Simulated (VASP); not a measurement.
# In3Ga2P5 (an interface model) in VASP: single point with r2SCAN

Aim: the single point of In3Ga2P5 (an interface model) with r2SCAN.

All numbers are computed with VASP 6.6.1; they aren't measurements. Logs are shortened: lines on timing, memory, paths and dates and some standing lists are left out, and cuts for length are marked.

### 1 The cell of the first run

The cell holds layers of an interface, 20 atoms: a = 4.156 Å, b = 4.156 Å, c = 27.643 Å, α = 90.00°, β = 90.00°, γ = 90.00°.

### 2 Single point, r2SCAN

Input file POSCAR:

```
In3Ga2P5
1.0
    2.9390050000      2.9390050000      0.0000000000
   -2.9390050000      2.9390050000      0.0000000000
    0.0000000000      0.0000000000     27.6432690000
In Ga P
6 4 10
Direct
    0.0000000000      0.0000000000      0.0009600000
    0.0000000000      0.0000000000      0.2134590000
    0.0000000000      0.0000000000      0.4259760000
    0.5000000000      0.5000000000      0.1071920000
    0.5000000000      0.5000000000      0.3197260000
    0.5000000000      0.5000000000      0.5321810000
    0.0000000000      0.0000000000      0.6305580000
    0.0000000000      0.0000000000      0.8118870000
    0.5000000000      0.5000000000      0.7212050000
    0.5000000000      0.5000000000      0.9025540000
    0.5000000000      0.0000000000      0.0540580000
    0.5000000000      0.0000000000      0.2665940000
    0.5000000000      0.0000000000      0.4790970000
    0.5000000000      0.0000000000      0.6759110000
    0.5000000000      0.0000000000      0.8571880000
    0.0000000000      0.5000000000      0.1603190000
    0.0000000000      0.5000000000      0.3728600000
    0.0000000000      0.5000000000      0.5855930000
    0.0000000000      0.5000000000      0.7665450000
    0.0000000000      0.5000000000      0.9475330000
```

Input file INCAR.step1:

```
SYSTEM = In3Ga2P5
PREC = Accurate ; ENCUT = 440
ISMEAR = -1 ; SIGMA = 0.05
LREAL = .FALSE. ; LASPH = .TRUE.
NELM = 120 ; NBANDS = 106
GGA = PE ; ALGO = Normal
EDIFF = 1E-5 ; LWAVE = .TRUE.
LCHARG = .FALSE. ; GGA_COMPAT = .FALSE.
```

Input file INCAR.step2:

```
SYSTEM = In3Ga2P5
PREC = Accurate ; ENCUT = 440
EDIFF = 1E-6 ; ISMEAR = -1
SIGMA = 0.05 ; LREAL = .FALSE.
LASPH = .TRUE. ; NELM = 120
ALGO = Normal ; ISIF = 2
LWAVE = .FALSE. ; LCHARG = .TRUE.
METAGGA = R2SCAN ; LMIXTAU = .TRUE.
LELF = .TRUE. ; LVHAR = .TRUE.
NBANDS = 106 ; ISTART = 1
GGA_COMPAT = .FALSE.
```

Input file KPOINTS:

```
Automatic mesh
0
G
  4 4 1
  0 0 0
```

Potentials or basis: VASP PAW PBE potentials, release 64 (In_d, Ga_d, P).

On the command line:

```sh
> cat potpaw_PBE.64/In_d/POTCAR potpaw_PBE.64/Ga_d/POTCAR potpaw_PBE.64/P/POTCAR > POTCAR
> cp INCAR.step1 INCAR
> mpirun -np 1 vasp_std > vasp.out
> cp INCAR.step2 INCAR
> mpirun -np 1 vasp_std > vasp.out
```

OUTCAR:

```text
SYSTEM = In3Ga2P5
   PREC = Accurate
   ENCUT = 440
   EDIFF = 1E-6
   ISMEAR = -1
   LREAL = .FALSE.
   LASPH = .TRUE.
   NELM = 120
   ISIF = 2
   METAGGA = R2SCAN
   ISTART = 1

 ion  position               nearest neighbor table
   1  0.000  0.000  0.001-  11 2.54  11 2.54  20 2.55  20 2.55
   2  0.000  0.000  0.213-  12 2.54  12 2.54  16 2.54  16 2.54
   3  0.000  0.000  0.426-  17 2.54  17 2.54  13 2.54  13 2.54
   4  0.500  0.500  0.107-  16 2.54  16 2.54  11 2.54  11 2.54
   5  0.500  0.500  0.320-  12 2.54  12 2.54  17 2.54  17 2.54
   6  0.500  0.500  0.532-  13 2.54  13 2.54  18 2.55  18 2.55
[... 12 lines left out ...]
  19  0.000  0.500  0.767-   9 2.43   9 2.43   8 2.43   8 2.43
  20  0.000  0.500  0.948-  10 2.42  10 2.42   1 2.55   1 2.55

  LATTYP: Found a simple tetragonal cell.
 ALAT       =     4.1563807309
 C/A-ratio  =     6.6508028956

  Lattice vectors:

 A1 = (   2.9390050000,   2.9390050000,   0.0000000000)
 A2 = (  -2.9390050000,   2.9390050000,   0.0000000000)
 A3 = (   0.0000000000,   0.0000000000,  27.6432690000)

Analysis of symmetry for initial positions (statically):
=====================================================================
 Subroutine PRICEL returns:
 Original cell was already a primitive cell.

 Routine SETGRP: Setting up the symmetry group for a
 simple tetragonal supercell.

 Subroutine GETGRP returns: Found  4 space group operations
 (whereof  4 operations were pure point group operations)
 out of a pool of 16 trial point group operations.

The static configuration has the point symmetry C_2v.

Analysis of symmetry for dynamics (positions and initial velocities):
=====================================================================
 Subroutine PRICEL returns:
 Original cell was already a primitive cell.

 Routine SETGRP: Setting up the symmetry group for a
 simple tetragonal supercell.

 Subroutine GETGRP returns: Found  4 space group operations
 (whereof  4 operations were pure point group operations)
 out of a pool of 16 trial point group operations.

The dynamic configuration has the point symmetry C_2v.

 Subroutine INISYM returns: Found  4 space group operations
 (whereof  4 operations are pure point group operations),
 and found     1 'primitive' translations

----------------------------------------------------------------------------------------

                                     Primitive cell

  volume of cell :     477.5513

  direct lattice vectors                    reciprocal lattice vectors
     2.939005000  2.939005000  0.000000000     0.170125604  0.170125604  0.000000000
    -2.939005000  2.939005000  0.000000000    -0.170125604  0.170125604  0.000000000
     0.000000000  0.000000000 27.643269000     0.000000000  0.000000000  0.036175172

  length of vectors
     4.156380731  4.156380731 27.643269000     0.240593936  0.240593936  0.036175172

  position of ions in fractional coordinates (direct lattice)
     0.000000000  0.000000000  0.000960000
     0.000000000  0.000000000  0.213459000
     0.000000000  0.000000000  0.425976000
     0.500000000  0.500000000  0.107192000
     0.500000000  0.500000000  0.319726000
     0.500000000  0.500000000  0.532181000
[... 12 lines left out ...]
     0.000000000  0.500000000  0.766545000
     0.000000000  0.500000000  0.947533000

  ion indices of the primitive-cell ions
   primitive index   ion index
                 1           1
                 2           2
                 3           3
                 4           4
                 5           5
                 6           6
[... 12 lines left out ...]
                19          19
                20          20

----------------------------------------------------------------------------------------

 KPOINTS: Automatic mesh

Automatic generation of k-mesh.
 Grid dimensions read from file:
 generate k-points for:    4    4    1

 Generating k-lattice:

  Cartesian coordinates                     Fractional coordinates (reciprocal lattice)
     0.042531401  0.042531401  0.000000000     0.250000000  0.000000000  0.000000000
    -0.042531401  0.042531401  0.000000000     0.000000000  0.250000000  0.000000000
     0.000000000  0.000000000  0.036175172     0.000000000  0.000000000  1.000000000

  Length of vectors
     0.060148484  0.060148484  0.036175172

  Shift w.r.t. Gamma in fractional coordinates (k-lattice)
     0.000000000  0.000000000  0.000000000

 Subroutine IBZKPT returns following result:
 ===========================================

 Found      9 irreducible k-points:

 Following reciprocal coordinates:
            Coordinates               Weight
  0.000000  0.000000  0.000000      1.000000
  0.250000  0.000000  0.000000      2.000000
  0.000000  0.250000  0.000000      2.000000
  0.500000  0.000000  0.000000      1.000000
  0.000000  0.500000  0.000000      1.000000
  0.250000  0.250000  0.000000      4.000000
  0.500000  0.250000  0.000000      2.000000
 -0.250000  0.500000  0.000000      2.000000
  0.500000  0.500000  0.000000      1.000000
   k-points           NKPTS =      9   k-points in BZ     NKDIM =      9   number of bands    NBANDS=    106
   number of dos      NEDOS =    301   number of ions     NIONS =     20
   total plane-waves  NPLWV = 150528
   dimension x,y,z NGX =    28 NGY =   28 NGZ =  192
   dimension x,y,z NGXF=    56 NGYF=   56 NGZF=  384
   ions per type =               6   4  10
   NGX,Y,Z   is equivalent  to a cutoff of  11.20, 11.20, 11.55 a.u.
   NGXF,Y,Z  is equivalent  to a cutoff of  22.40, 22.40, 23.09 a.u.
 SYSTEM =  In3Ga2P5
   PREC   = accura    normal or accurate (medium, high low for compatibility)
   ISTART =      1    job   : 0-new  1-cont  2-samecut
   ICHARG =      0    charge: 1-file 2-atom 10-const
   ISPIN  =      1    spin polarized calculation?
   LNONCOLLINEAR =      F non collinear calculations
   LSORBIT =      F    spin-orbit coupling
   LASPH  =      T    aspherical Exc in radial PAW
   ENCUT  =  440.0 eV  32.34 Ry    5.69 a.u.   7.11  7.11 47.28*2*pi/ulx,y,z
   NELM   =    120;   NELMIN=  2; NELMDL=  0     # of ELM steps
   EDIFF  = 0.1E-05   stopping-criterion for ELM
   LREAL  =      F    real-space projection
   EDIFFG = 0.1E-04   stopping-criterion for IOM
   NSW    =      0    number of steps for IOM
   IBRION =     -1    ionic relax: 0-MD 1-quasi-New 2-CG
   NFREE  =      0    steps in history (QN), initial steepest desc. (CG)
   ISIF   =      2    stress and relaxation
   ISYM   =      2    0-nonsym 1-usesym 2-fastsym
   POTIM  = 0.5000    time-step for ionic-motion
   TEBEG  =    0.0;   TEEND  =   0.0 temperature during run
   PSTRESS=    0.0 pullay stress
   NELECT =     180.0000    total number of electrons
   NUPDOWN=      -1.0000    fix difference up-down
   EMIN   =  10.00;   EMAX   =-10.00  energy-range for DOS
   EFERMI =   0.00;   METHOD = LEGACY
   ISMEAR =    -1;   SIGMA  =   0.05  broadening in eV -4-tet -1-fermi 0-gaus
   EFERMI_NEDOS =   21; number of points for ismear=-14 and -15
   IALGO  =     38    algorithm
   IMIX   =      4    mixing-type and parameters
     AMIX     =   0.40;   BMIX     =  1.00
     AMIX_MAG =   1.60;   BMIX_MAG =  1.00
  volume/ion in A,a.u.               =      23.88       161.13
  Fermi-wavevector in a.u.,A,eV,Ry     =   1.182567  2.234727 19.027258  1.398464
  Thomas-Fermi vector in A             =   2.318818
   LORBIT       =      0    0 simple, 1 ext, 2 COOP (PROOUT), +10 PAW based schemes
   METAGGA = R2SCAN    functional components
   LHFCALC =     F    Hartree Fock is set to
   AEXX    =    0.0000 exact exchange contribution
   IVDW    =     0    specifies the selected vdW correction
   LEPSILON=     F    determine dielectric tensor
   LRPA    =     F    only Hartree local field effects (RPA)
 non-spin polarized calculation
  energy-cutoff  :      440.00
  volume of cell :      477.55
 maximum number of plane-waves:     10044
   NGX = 15   NGY = 15   NGZ = 95

 number of electron     179.9999934 magnetization

 Free energy of the ion-electron system (eV)
  ---------------------------------------------------
  ext. energy  EPLUGINS =         0.00000000
  ---------------------------------------------------
  free energy    TOTEN  =      -278.55164503 eV

  energy without entropy =     -278.55163060  energy(sigma->0) =     -278.55163781

 E-fermi :   5.1458     XC(G=0):  -9.9872

 val. band max:        4.6877145632   @ k =   0.0000   0.0000   0.0000
 cond. band min:       5.6103764347   @ k =   0.0000   0.0000   0.0000
 fundamental gap:      0.9226618715
 Fermi energy:         5.1457607589

 k-point     1 :       0.0000    0.0000    0.0000
  band No.  band energies     occupation
      1     -10.5731      2.00000
      2     -10.5542      2.00000
      3     -10.5156      2.00000
      4     -10.4989      2.00000
      5     -10.4987      2.00000
      6     -10.4914      2.00000
[... 94 lines left out ...]
    101       7.2920      0.00000
    102       7.3827      0.00000

 k-point     2 :       0.2500    0.0000    0.0000
  band No.  band energies     occupation
      1     -10.5630      2.00000
      2     -10.5522      2.00000
      3     -10.5301      2.00000
      4     -10.5197      2.00000
      5     -10.5039      2.00000
      6     -10.4932      2.00000
[... 94 lines left out ...]
    101       8.5464      0.00000
    102       8.9022      0.00000

 k-point     3 :       0.0000    0.2500    0.0000
  band No.  band energies     occupation
      1     -10.5630      2.00000
      2     -10.5522      2.00000
      3     -10.5302      2.00000
      4     -10.5200      2.00000
      5     -10.5035      2.00000
      6     -10.4930      2.00000
[... 94 lines left out ...]
    101       8.5462      0.00000
    102       8.9020      0.00000

 k-point     4 :       0.5000    0.0000    0.0000
  band No.  band energies     occupation
      1     -10.5573      2.00000
      2     -10.5516      2.00000
      3     -10.5471      2.00000
      4     -10.5377      2.00000
      5     -10.5097      2.00000
      6     -10.4876      2.00000
[... 94 lines left out ...]
    101       9.2305      0.00000
    102       9.2514      0.00000

 k-point     5 :       0.0000    0.5000    0.0000
  band No.  band energies     occupation
      1     -10.5570      2.00000
      2     -10.5519      2.00000
      3     -10.5473      2.00000
      4     -10.5380      2.00000
      5     -10.5091      2.00000
      6     -10.4873      2.00000
[... 94 lines left out ...]
    101       9.2303      0.00000
    102       9.2512      0.00000

 k-point     6 :       0.2500    0.2500    0.0000
  band No.  band energies     occupation
      1     -10.5640      2.00000
      2     -10.5583      2.00000
      3     -10.5472      2.00000
      4     -10.5269      2.00000
      5     -10.5265      2.00000
      6     -10.4746      2.00000
[... 94 lines left out ...]
    101       8.4767      0.00000
    102       8.6196      0.00000

 k-point     7 :       0.5000    0.2500    0.0000
  band No.  band energies     occupation
      1     -10.5703      2.00000
      2     -10.5671      2.00000
      3     -10.5618      2.00000
      4     -10.5414      2.00000
      5     -10.5295      2.00000
      6     -10.4677      2.00000
[... 94 lines left out ...]
    101       8.2737      0.00000
    102       8.2837      0.00000

 k-point     8 :      -0.2500    0.5000    0.0000
  band No.  band energies     occupation
      1     -10.5701      2.00000
      2     -10.5673      2.00000
      3     -10.5619      2.00000
      4     -10.5417      2.00000
      5     -10.5291      2.00000
      6     -10.4680      2.00000
[... 94 lines left out ...]
    101       8.2738      0.00000
    102       8.2838      0.00000

 k-point     9 :       0.5000    0.5000    0.0000
  band No.  band energies     occupation
      1     -10.5845      2.00000
      2     -10.5785      2.00000
      3     -10.5758      2.00000
      4     -10.5461      2.00000
      5     -10.5433      2.00000
      6     -10.4554      2.00000
[... 94 lines left out ...]
    101       7.8596      0.00000
    102       7.8597      0.00000
 [bands above 102 left out]

------------------------ aborting loop because EDIFF is reached ----------------------------------------

  FORCE on cell =-STRESS in cart. coord.  units (eV):
  Direction    XX          YY          ZZ          XY          YZ          ZX
  --------------------------------------------------------------------------------------
  -------------------------------------------------------------------------------------
  Total       -6.8076333     -6.8076333      1.8252896      0.0031963      0.0000000      0.0000000
  in kB      -22.8395053    -22.8395053      6.1238186      0.0107234      0.0000000      0.0000000
  external PRESSURE =     -13.1850640 kB  Pullay stress =       0.0000000 kB

 VOLUME and BASIS-vectors are now :
 -----------------------------------------------------------------------------
  energy-cutoff  :      440.00
  volume of cell :      477.55
      direct lattice vectors                 reciprocal lattice vectors
     2.939005000  2.939005000  0.000000000     0.170125604  0.170125604  0.000000000
    -2.939005000  2.939005000  0.000000000    -0.170125604  0.170125604  0.000000000
     0.000000000  0.000000000 27.643269000     0.000000000  0.000000000  0.036175172

 POSITION                                       TOTAL-FORCE (eV/Angst)
 -----------------------------------------------------------------------------------
      0.00000      0.00000      0.02654        -0.000000     -0.000000      0.000942
      0.00000      0.00000      5.90070        -0.000000     -0.000000     -0.000550
      0.00000      0.00000     11.77537         0.000000     -0.000000     -0.003311
      0.00000      2.93900      2.96314        -0.000000     -0.000000      0.001415
      0.00000      2.93900      8.83827        -0.000000     -0.000000     -0.002408
      0.00000      2.93900     14.71122        -0.000000     -0.000000     -0.001159
[... 12 lines left out ...]
     -1.46950      1.46950     21.18981        -0.000000     -0.000000     -0.000477
     -1.46950      1.46950     26.19291        -0.000000     -0.000000     -0.032074
 -----------------------------------------------------------------------------------
    total drift:                               -0.000000      0.000000      0.014328

  FREE ENERGIE OF THE ION-ELECTRON SYSTEM (eV)
  ---------------------------------------------------
  free  energy   TOTEN  =      -278.5516450262 eV

  energy  without entropy=     -278.5516305955  energy(sigma->0) =     -278.55163781
```

Run time: 1.6 h. Hardware: 1 thread of Intel Xeon 8259CL, shared host; peak memory 0.61 GiB.

Results:

```yaml
Free_energy: -278.5516 eV
Pressure: -1.3 GPa
Largest_force: 0.032 eV/Å
Band_gap_on_the_k_mesh: 0.92 eV
```

Forces on the atoms (eV/Å):
```
In   0.000  0.000  0.001
In   0.000  0.000 -0.001
In   0.000  0.000 -0.003
In   0.000  0.000  0.001
In   0.000  0.000 -0.002
In   0.000  0.000 -0.001
Ga   0.000  0.000 -0.013
Ga   0.000  0.000  0.013
Ga   0.000  0.000  0.003
Ga   0.000  0.000  0.009
P    0.000  0.000 -0.004
P    0.000  0.000 -0.001
P    0.000  0.000  0.002
P    0.000  0.000  0.006
P    0.000  0.000 -0.006
P    0.000  0.000 -0.001
P    0.000  0.000 -0.001
P    0.000  0.000  0.031
P    0.000  0.000  0.000
P    0.000  0.000 -0.032
```

Levels at points of the mesh, in eV from the valence-band top:
```tsv
k point	band 87	band 88	band 89	band 90	band 91	band 92	band 93	band 94
(0.00, 0.00, 0.00)	-0.55	-0.19	-0.19	0.00	0.92	1.01	1.17	1.59
(0.50, 0.00, 0.00)	-1.12	-1.12	-1.08	-1.04	1.45	1.46	1.84	1.86
(0.00, 0.50, 0.00)	-1.12	-1.12	-1.08	-1.04	1.45	1.46	1.84	1.86
(0.50, 0.50, 0.00)	-2.47	-2.46	-2.40	-2.40	1.99	1.99	2.44	2.44
```

Caveat: the PAW data sets were made with another functional, which shifts forces and pressure a little; spin-orbit coupling is left out, which moves the levels of the heavy elements.
